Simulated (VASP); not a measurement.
A run of VASP 6.6.1:

Contents of INCAR:

```
PREC = Accurate ; ENCUT = 1340
EDIFF = 1E-6 ; ISMEAR = -1
SIGMA = 0.05 ; LREAL = F
LASPH = T ; NELM = 120
ALGO = Normal ; ISIF = 2
LWAVE = F ; LCHARG = F
GGA = PS ; NBANDS = 28
GGA_COMPAT = F
```

The input KPOINTS:

```
Automatic mesh
0
Gamma
  7 7 7
```

POSCAR

```
BaTiO3
1.0
    3.9242219515      0.0000000000      0.0000000000
    0.0000000000      3.9242219515      0.0000000000
    0.0000000000      0.0000000000      3.9242219515
Ba Ti O
1 1 3
Direct
    0.5000000000      0.5000000000      0.5000000000
    0.0000000000      0.0000000000      0.0000000000
    0.0000000000      0.0000000000      0.5000000000
    0.0000000000      0.5000000000      0.0000000000
    0.5000000000      0.0000000000      0.0000000000
```

Potentials or basis: VASP PAW PBE potentials, release 64 (Ba_sv, Ti_sv, O_h).

Command:

```console
$ cat potpaw_PBE.64/Ba_sv/POTCAR potpaw_PBE.64/Ti_sv/POTCAR potpaw_PBE.64/O_h/POTCAR > POTCAR
$ mpirun -np 1 vasp_std > vasp.out
```

Hardware: 1 thread of Intel(R) Xeon(R) Platinum 8488C (Sapphire Rapids), with other jobs on the host.

Question: How long does it take, and how much memory?

Answer: Wall time 110 s on 1 thread of Intel(R) Xeon(R) Platinum 8488C (Sapphire Rapids), with other jobs on the host, peak memory 0.41 GiB. Counts: scf iterations 16, k points 20.
